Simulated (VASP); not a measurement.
Here is a VASP 6.6.1 calculation.

INCAR

```
SYSTEM = Ru
PREC     = Accurate       ! precision mode
ENCUT    = 560            ! plane-wave cutoff, eV
EDIFF    = 1E-6           ! SCF threshold, eV
ISMEAR   = -1             ! smearing method
SIGMA    = 0.1            ! smearing width, eV
LREAL    = .FALSE.        ! projectors in reciprocal space
LASPH    = .TRUE.         ! aspherical terms in the spheres
NELM     = 120            ! most SCF steps
ALGO     = Normal         ! electronic algorithm
ISIF     = 2              ! what is computed and relaxed
LWAVE    = .FALSE.        ! write WAVECAR
LCHARG   = .FALSE.        ! write CHGCAR
NBANDS   = 23             ! bands
GGA_COMPAT= .FALSE.
```

File KPOINTS:

```
regular mesh
0
G
  20 20 12
  0 0 0
```

The input POSCAR:

```
Ru
1.0
    2.6760604822      0.0000000000      0.0000000000
   -1.3380302411      2.3175363597      0.0000000000
    0.0000000000      0.0000000000      4.2225954752
Ru
2
Direct
    0.3333333333      0.6666666667      0.2500000000
    0.6666666667      0.3333333333      0.7500000000
```

Potentials or basis: VASP PAW LDA potentials, release 64 (Ru_sv).

The run is started by

```sh
$ cat potpaw_LDA.64/Ru_sv/POTCAR > POTCAR
$ mpirun -np 1 vasp_std > vasp.out
```

Estimate the band gap on the k mesh.

zero (bands 16 and 17 overlap by 3.45 eV).

Estimate the pressure.

0.5 GPa.

Time and hardware: the LDA single point behind this (2 atoms in its input) took 56 s of wall time on one MPI rank of Intel Xeon 6975P-C (Granite Rapids). The host was shared, so the time is rough.
